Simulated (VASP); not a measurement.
# MgO (Pm-3m) in VASP: single point with r2SCAN

Aim: the single point of MgO with r2SCAN.

All numbers are computed with VASP 6.6.1; they aren't measurements. Logs are shortened: lines on timing, memory, paths and dates and some standing lists are left out, and cuts for length are marked.

## Step 1: The cell of the first run

It takes space group Pm-3m (No. 221, cubic). Conventional cell: a = 2.623 Å, b = 2.623 Å, c = 2.623 Å, α = 90.00°, β = 90.00°, γ = 90.00°. Mg (site symmetry m-3m) has 8 O at 2.27 Å and 6 Mg at 2.62 Å within 3.0 Å. Within 3.0 Å of O (site symmetry m-3m) lie 8 Mg at 2.27 Å and 6 O at 2.62 Å.

## Step 2: Single point, r2SCAN

POSCAR

```
MgO
1.0
    2.6233491278      0.0000000000      0.0000000000
    0.0000000000      2.6233491278      0.0000000000
    0.0000000000      0.0000000000      2.6233491278
Mg O
1 1
Direct
    0.0000000000      0.0000000000      0.0000000000
    0.5000000000      0.5000000000      0.5000000000
```

INCAR.step1

```
PREC     = Accurate       # precision mode
ENCUT    = 920            # plane-wave cutoff, eV
ISMEAR   = -1             # smearing method
SIGMA    = 0.2            # smearing width, eV
LREAL    = False          # projectors in reciprocal space
LASPH    = True           # aspherical terms in the spheres
NELM     = 120            # most SCF steps
NBANDS   = 15             # bands
GGA      = PE             # functional
ALGO     = Normal         # electronic algorithm
EDIFF    = 1E-5           # SCF threshold, eV
LWAVE    = True           # write WAVECAR
LCHARG   = False          # write CHGCAR
GGA_COMPAT= False
```

INCAR.step2

```
PREC     = Accurate       # precision mode
ENCUT    = 920            # plane-wave cutoff, eV
EDIFF    = 1E-6           # SCF threshold, eV
ISMEAR   = -1             # smearing method
SIGMA    = 0.2            # smearing width, eV
LREAL    = False          # projectors in reciprocal space
LASPH    = True           # aspherical terms in the spheres
NELM     = 120            # most SCF steps
ALGO     = Normal         # electronic algorithm
ISIF     = 2              # what is computed and relaxed
LWAVE    = False          # write WAVECAR
LCHARG   = False          # write CHGCAR
METAGGA  = R2SCAN         # meta-GGA
LMIXTAU  = True         
NBANDS   = 15             # bands
ISTART   = 1            
GGA_COMPAT= False
```

KPOINTS

```
Automatic mesh
0
Gamma
  6 6 6
```

Potentials or basis: VASP PAW PBE potentials, release 64 (Mg_sv, O).

The run is started by

```console
cat potpaw_PBE.64/Mg_sv/POTCAR potpaw_PBE.64/O/POTCAR > POTCAR
cp INCAR.step1 INCAR
mpirun -np 1 vasp_std > vasp.out
cp INCAR.step2 INCAR
mpirun -np 1 vasp_std > vasp.out
```

OUTCAR:

```text
PREC = Accurate
   ENCUT = 920
   EDIFF = 1E-6
   ISMEAR = -1
   LREAL = False
   LASPH = True
   NELM = 120
   ISIF = 2
   METAGGA = R2SCAN
   ISTART = 1

 ion  position               nearest neighbor table
   1  0.000  0.000  0.000-
   2  0.500  0.500  0.500-

  LATTYP: Found a simple cubic cell.
 ALAT       =     2.6233491278

  Lattice vectors:

 A1 = (   2.6233491278,   0.0000000000,   0.0000000000)
 A2 = (   0.0000000000,   2.6233491278,   0.0000000000)
 A3 = (   0.0000000000,   0.0000000000,   2.6233491278)

Analysis of symmetry for initial positions (statically):
=====================================================================
 Subroutine PRICEL returns:
 Original cell was already a primitive cell.

 Routine SETGRP: Setting up the symmetry group for a
 simple cubic supercell.

 Subroutine GETGRP returns: Found 48 space group operations
 (whereof 48 operations were pure point group operations)
 out of a pool of 48 trial point group operations.

The static configuration has the point symmetry O_h .

Analysis of symmetry for dynamics (positions and initial velocities):
=====================================================================
 Subroutine PRICEL returns:
 Original cell was already a primitive cell.

 Routine SETGRP: Setting up the symmetry group for a
 simple cubic supercell.

 Subroutine GETGRP returns: Found 48 space group operations
 (whereof 48 operations were pure point group operations)
 out of a pool of 48 trial point group operations.

The dynamic configuration has the point symmetry O_h .

 Subroutine INISYM returns: Found 48 space group operations
 (whereof 48 operations are pure point group operations),
 and found     1 'primitive' translations

----------------------------------------------------------------------------------------

                                     Primitive cell

  volume of cell :      18.0538

  direct lattice vectors                    reciprocal lattice vectors
     2.623349128  0.000000000  0.000000000     0.381192114  0.000000000  0.000000000
     0.000000000  2.623349128  0.000000000     0.000000000  0.381192114  0.000000000
     0.000000000  0.000000000  2.623349128     0.000000000  0.000000000  0.381192114

  length of vectors
     2.623349128  2.623349128  2.623349128     0.381192114  0.381192114  0.381192114

  position of ions in fractional coordinates (direct lattice)
     0.000000000  0.000000000  0.000000000
     0.500000000  0.500000000  0.500000000

  ion indices of the primitive-cell ions
   primitive index   ion index
                 1           1
                 2           2

----------------------------------------------------------------------------------------

 KPOINTS: Automatic mesh

Automatic generation of k-mesh.
 Grid dimensions read from file:
 generate k-points for:    6    6    6

 Generating k-lattice:

  Cartesian coordinates                     Fractional coordinates (reciprocal lattice)
     0.063532019  0.000000000  0.000000000     0.166666667  0.000000000  0.000000000
     0.000000000  0.063532019  0.000000000     0.000000000  0.166666667  0.000000000
     0.000000000  0.000000000  0.063532019     0.000000000  0.000000000  0.166666667

  Length of vectors
     0.063532019  0.063532019  0.063532019

  Shift w.r.t. Gamma in fractional coordinates (k-lattice)
     0.000000000  0.000000000  0.000000000

 Subroutine IBZKPT returns following result:
 ===========================================

 Found     20 irreducible k-points:

 Following reciprocal coordinates:
            Coordinates               Weight
  0.000000  0.000000  0.000000      1.000000
  0.166667  0.000000  0.000000      6.000000
  0.333333  0.000000  0.000000      6.000000
  0.500000  0.000000  0.000000      3.000000
  0.166667  0.166667  0.000000     12.000000
  0.333333  0.166667  0.000000     24.000000
[... 12 lines left out ...]
  0.500000  0.500000  0.333333      6.000000
  0.500000  0.500000  0.500000      1.000000
   k-points           NKPTS =     20   k-points in BZ     NKDIM =     20   number of bands    NBANDS=     15
   number of dos      NEDOS =    301   number of ions     NIONS =      2
   total plane-waves  NPLWV =  21952
   dimension x,y,z NGX =    28 NGY =   28 NGZ =   28
   dimension x,y,z NGXF=    56 NGYF=   56 NGZF=   56
   ions per type =               1   1
   NGX,Y,Z   is equivalent  to a cutoff of  17.74, 17.74, 17.74 a.u.
   NGXF,Y,Z  is equivalent  to a cutoff of  35.49, 35.49, 35.49 a.u.
 SYSTEM =  unknown system
   PREC   = accura    normal or accurate (medium, high low for compatibility)
   ISTART =      1    job   : 0-new  1-cont  2-samecut
   ICHARG =      0    charge: 1-file 2-atom 10-const
   ISPIN  =      1    spin polarized calculation?
   LNONCOLLINEAR =      F non collinear calculations
   LSORBIT =      F    spin-orbit coupling
   LASPH  =      T    aspherical Exc in radial PAW
   ENCUT  =  920.0 eV  67.62 Ry    8.22 a.u.   6.49  6.49  6.49*2*pi/ulx,y,z
   NELM   =    120;   NELMIN=  2; NELMDL=  0     # of ELM steps
   EDIFF  = 0.1E-05   stopping-criterion for ELM
   LREAL  =      F    real-space projection
   EDIFFG = 0.1E-04   stopping-criterion for IOM
   NSW    =      0    number of steps for IOM
   IBRION =     -1    ionic relax: 0-MD 1-quasi-New 2-CG
   NFREE  =      0    steps in history (QN), initial steepest desc. (CG)
   ISIF   =      2    stress and relaxation
   ISYM   =      2    0-nonsym 1-usesym 2-fastsym
   POTIM  = 0.5000    time-step for ionic-motion
   TEBEG  =    0.0;   TEEND  =   0.0 temperature during run
   PSTRESS=    0.0 pullay stress
   NELECT =      16.0000    total number of electrons
   NUPDOWN=      -1.0000    fix difference up-down
   EMIN   =  10.00;   EMAX   =-10.00  energy-range for DOS
   EFERMI =   0.00;   METHOD = LEGACY
   ISMEAR =    -1;   SIGMA  =   0.20  broadening in eV -4-tet -1-fermi 0-gaus
   EFERMI_NEDOS =   21; number of points for ismear=-14 and -15
   IALGO  =     38    algorithm
   IMIX   =      4    mixing-type and parameters
     AMIX     =   0.40;   BMIX     =  1.00
     AMIX_MAG =   1.60;   BMIX_MAG =  1.00
  volume/ion in A,a.u.               =       9.03        60.92
  Fermi-wavevector in a.u.,A,eV,Ry     =   1.572505  2.971604 33.644110  2.472772
  Thomas-Fermi vector in A             =   2.673929
   LORBIT       =      0    0 simple, 1 ext, 2 COOP (PROOUT), +10 PAW based schemes
   METAGGA = R2SCAN    functional components
   LHFCALC =     F    Hartree Fock is set to
   AEXX    =    0.0000 exact exchange contribution
   IVDW    =     0    specifies the selected vdW correction
   LEPSILON=     F    determine dielectric tensor
   LRPA    =     F    only Hartree local field effects (RPA)
 non-spin polarized calculation
  energy-cutoff  :      920.00
  volume of cell :       18.05
 maximum number of plane-waves:      1189
 NGX is ok and might be reduce to    28

 number of electron      15.9999997 magnetization

 Free energy of the ion-electron system (eV)
  ---------------------------------------------------
  ext. energy  EPLUGINS =         0.00000000
  ---------------------------------------------------
  free energy    TOTEN  =       -14.53835632 eV

  energy without entropy =      -14.53833343  energy(sigma->0) =      -14.53834488

 E-fermi :   6.5679     XC(G=0): -12.3486

 val. band max:        4.5413090271   @ k =   0.5000   0.5000   0.0000
 cond. band min:       8.0562113938   @ k =   0.0000   0.0000   0.0000
 fundamental gap:      3.5149023667
 Fermi energy:         6.5678531516

 k-point     1 :       0.0000    0.0000    0.0000
  band No.  band energies     occupation
      1     -73.0743      2.00000
      2     -38.1272      2.00000
      3     -38.1272      2.00000
      4     -38.1272      2.00000
      5     -15.0289      2.00000
      6       3.4870      2.00000
      7       3.4870      2.00000
      8       3.4870      2.00000
      9       8.0562      0.00117
     10      16.0281      0.00000
     11      16.0281      0.00000
     12      26.5770      0.00000
     13      26.5770      0.00000
     14      26.5770      0.00000
     15      33.6711      0.00000

 k-point     2 :       0.1667    0.0000    0.0000
  band No.  band energies     occupation
      1     -73.0710      2.00000
      2     -38.1603      2.00000
      3     -38.1242      2.00000
      4     -38.1242      2.00000
      5     -14.7577      2.00000
      6       1.6242      2.00000
      7       3.5982      2.00000
      8       3.5982      2.00000
      9       9.3697      0.00000
     10      16.5313      0.00000
     11      16.6298      0.00000
     12      25.9878      0.00000
     13      25.9878      0.00000
     14      27.1688      0.00000
     15      31.7324      0.00000

 k-point     3 :       0.3333    0.0000    0.0000
  band No.  band energies     occupation
      1     -73.0646      2.00000
      2     -38.2260      2.00000
      3     -38.1182      2.00000
      4     -38.1182      2.00000
      5     -14.1448      2.00000
      6      -0.9528      2.00000
      7       3.8311      2.00000
      8       3.8311      2.00000
      9      11.3116      0.00000
     10      16.2267      0.00000
     11      18.3910      0.00000
     12      24.6174      0.00000
     13      24.6174      0.00000
     14      26.3147      0.00000
     15      30.2477      0.00000

 k-point     4 :       0.5000    0.0000    0.0000
  band No.  band energies     occupation
      1     -73.0613      2.00000
      2     -38.2587      2.00000
      3     -38.1152      2.00000
      4     -38.1152      2.00000
      5     -13.7907      2.00000
      6      -2.0490      2.00000
      7       3.9532      2.00000
      8       3.9532      2.00000
      9      12.6067      0.00000
     10      15.2485      0.00000
     11      20.3949      0.00000
     12      23.0782      0.00000
     13      23.9101      0.00000
     14      23.9101      0.00000
     15      29.8850      0.00000
[... 235 lines left out ...]
 k-point    18 :       0.5000    0.3333    0.3333
  band No.  band energies     occupation
      1     -73.0431      2.00000
      2     -38.2279      2.00000
      3     -38.1957      2.00000
      4     -38.1928      2.00000
      5     -12.5473      2.00000
      6       0.0882      2.00000
      7       1.1991      2.00000
      8       1.4292      2.00000
      9      12.9190      0.00000
     10      13.9485      0.00000
     11      14.9045      0.00000
     12      23.0801      0.00000
     13      24.4072      0.00000
     14      24.4494      0.00000
     15      26.3376      0.00000

 k-point    19 :       0.5000    0.5000    0.3333
  band No.  band energies     occupation
      1     -73.0400      2.00000
      2     -38.2231      2.00000
      3     -38.2231      2.00000
      4     -38.1903      2.00000
      5     -12.3074      2.00000
      6       0.4552      2.00000
      7       0.4552      2.00000
      8       1.5897      2.00000
      9      12.2279      0.00000
     10      14.1007      0.00000
     11      14.1007      0.00000
     12      23.5206      0.00000
     13      24.3148      0.00000
     14      24.9813      0.00000
     15      24.9813      0.00000

 k-point    20 :       0.5000    0.5000    0.5000
  band No.  band energies     occupation
      1     -73.0369      2.00000
      2     -38.2187      2.00000
      3     -38.2187      2.00000
      4     -38.2187      2.00000
      5     -12.0668      2.00000
      6       0.7527      2.00000
      7       0.7527      2.00000
      8       0.7527      2.00000
      9      13.0187      0.00000
     10      13.0187      0.00000
     11      13.0187      0.00000
     12      22.7088      0.00000
     13      24.9808      0.00000
     14      24.9808      0.00000
     15      24.9808      0.00000

------------------------ aborting loop because EDIFF is reached ----------------------------------------

  FORCE on cell =-STRESS in cart. coord.  units (eV):
  Direction    XX          YY          ZZ          XY          YZ          ZX
  --------------------------------------------------------------------------------------
  -------------------------------------------------------------------------------------
  Total        0.0739914      0.0739914      0.0739914      0.0000000      0.0000000     -0.0000000
  in kB        6.5663444      6.5663444      6.5663444      0.0000000      0.0000000     -0.0000000
  external PRESSURE =       6.5663444 kB  Pullay stress =       0.0000000 kB

 VOLUME and BASIS-vectors are now :
 -----------------------------------------------------------------------------
  energy-cutoff  :      920.00
  volume of cell :       18.05
      direct lattice vectors                 reciprocal lattice vectors
     2.623349128  0.000000000  0.000000000     0.381192114  0.000000000  0.000000000
     0.000000000  2.623349128  0.000000000     0.000000000  0.381192114  0.000000000
     0.000000000  0.000000000  2.623349128     0.000000000  0.000000000  0.381192114

 POSITION                                       TOTAL-FORCE (eV/Angst)
 -----------------------------------------------------------------------------------
      0.00000      0.00000      0.00000         0.000000      0.000000      0.000000
      1.31167      1.31167      1.31167         0.000000      0.000000      0.000000
 -----------------------------------------------------------------------------------
    total drift:                                0.000000      0.000000      0.000000

  FREE ENERGIE OF THE ION-ELECTRON SYSTEM (eV)
  ---------------------------------------------------
  free  energy   TOTEN  =       -14.5383563224 eV

  energy  without entropy=      -14.5383334334  energy(sigma->0) =      -14.53834488
```

Run time: 40 s. Hardware: 1 thread of AMD EPYC 7R13 (Zen 3), shared host; peak memory 0.14 GiB.

What came out:

- Free energy: -14.5384 eV
- Pressure: 0.7 GPa
- Band gap on the k mesh: 3.51 eV (least direct gap 4.57 eV)

Levels at points of the mesh, in eV from the valence-band top:
| k point | band 5 | band 6 | band 7 | band 8 | band 9 | band 10 | band 11 | band 12 |
| --- | --- | --- | --- | --- | --- | --- | --- | --- |
| (0.00, 0.00, 0.00) | -19.57 | -1.05 | -1.05 | -1.05 | 3.51 | 11.49 | 11.49 | 22.04 |
| (0.50, 0.00, 0.00) | -18.33 | -6.59 | -0.59 | -0.59 | 8.07 | 10.71 | 15.85 | 18.54 |
| (0.50, 0.50, 0.00) | -17.48 | -4.83 | -4.83 | 0.00 | 5.95 | 13.53 | 13.53 | 14.48 |
| (0.50, 0.50, 0.50) | -16.61 | -3.79 | -3.79 | -3.79 | 8.48 | 8.48 | 8.48 | 18.17 |

Caveat: the structure was generated, so it needn't be the stable form of MgO; the PAW data sets were made with another functional, which shifts forces and pressure a little. A k mesh can miss the band edges.
